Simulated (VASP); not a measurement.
CdTe, 4 atoms in the cell. The cell holds a slab with vacuum, 4 atoms: a = 4.680 Å, b = 4.680 Å, c = 18.560 Å, α = 90.00°, β = 90.00°, γ = 120.00°.  This cell differs from its parent crystal: layers slid over each other, then relaxed in part.

| Property | Result |
| --- | --- |
| Program | VASP 6.6.1 |
| Task | single point |
| Functional | PBE |
| Dispersion | D3(BJ) |
| Potentials or basis | VASP PAW PBE potentials, release 64 (Cd, Te) |
| Cutoff | 400 eV |
| k mesh | 6 × 6 × 1 |
| Occupations | gaussian, width 0.05 eV |
| Spin | no spin polarisation |
| Dipole correction | yes |
| Further INCAR settings | ALGO = Normal; EDIFF = 1e-06; NBANDS = 26; NELMDL = -8 |

Potentials or basis: VASP PAW PBE potentials, release 64 (Cd, Te).

The run is started by

```sh
$ cat potpaw_PBE.64/Cd/POTCAR potpaw_PBE.64/Te/POTCAR > POTCAR
$ mpirun -np 1 vasp_std > vasp.out
```

Hardware: 1 thread of Intel Xeon 8481C, on a shared host.

Q: Estimate the wall time of this run.

A: It took 2 min on 1 thread of Intel Xeon 8481C (shared host), peak memory 0.38 GiB. Counts: scf iterations 23, k points 13.
